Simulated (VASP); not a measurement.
A run of VASP 6.6.1 is set up as follows.

INCAR

```
SYSTEM = W
PREC = Accurate ; ENCUT = 520
EDIFF = 1E-7 ; ISMEAR = 0
SIGMA = 0.1 ; LREAL = .False.
LASPH = .True. ; NELM = 80
ALGO = Normal ; ISIF = 2
LWAVE = .False. ; LCHARG = .False.
GGA = PE ; NBANDS = 81
ISYM = 0
```

File KPOINTS:

```
Automatic mesh
0
Gamma
  4 4 4
  0 0 0
```

POSCAR

```
W
1.0
    5.2776703629     -0.1393584480     -0.2336007461
   -0.1409870247      5.2777909854     -0.2304309953
   -0.2102712331     -0.2141017976      6.2480575717
W
10
Direct
    0.0489717099      0.6672287105      0.2827950552
    0.5689649868      0.5121761491      0.1472959151
    0.6475392814      0.2658144272      0.7393963611
    0.3486208136      0.9660616684      0.0110559999
    0.2161488068      0.4999673364      0.7827817405
    0.2947315662      0.2535974989      0.3748800267
    0.0611098698      0.0199926096      0.6472563410
    0.8025773234      0.7457896879      0.8749208614
    0.8147254272      0.0985438141      0.2393849851
    0.5150685091      0.7997142724      0.5111179858
```

Potentials or basis: VASP PAW PBE potentials, release 64 (W_sv).

Command:

```sh
$ cat potpaw_PBE.64/W_sv/POTCAR > POTCAR
$ mpirun -np 1 vasp_std > vasp.out
```

Problem. Estimate the pressure.

Solution. 0.5 GPa.

Problem. What does it give for the band gap on the k mesh?

Solution. Zero (bands 70 and 71 overlap by 0.34 eV).

Stress tensor (GPa, compression positive):
```
 0.55  0.09 -0.08
 0.09  0.55 -0.07
-0.08 -0.07  0.53
```

Caveat: spin-orbit coupling is left out, which moves the levels of the heavy elements.

Timing: the PBE single point behind this (10 atoms in its input) needed 9.9 min of wall time on one MPI rank of Intel Xeon Platinum 8259CL (Skylake/Cascade Lake). The host was shared, so the time is rough.
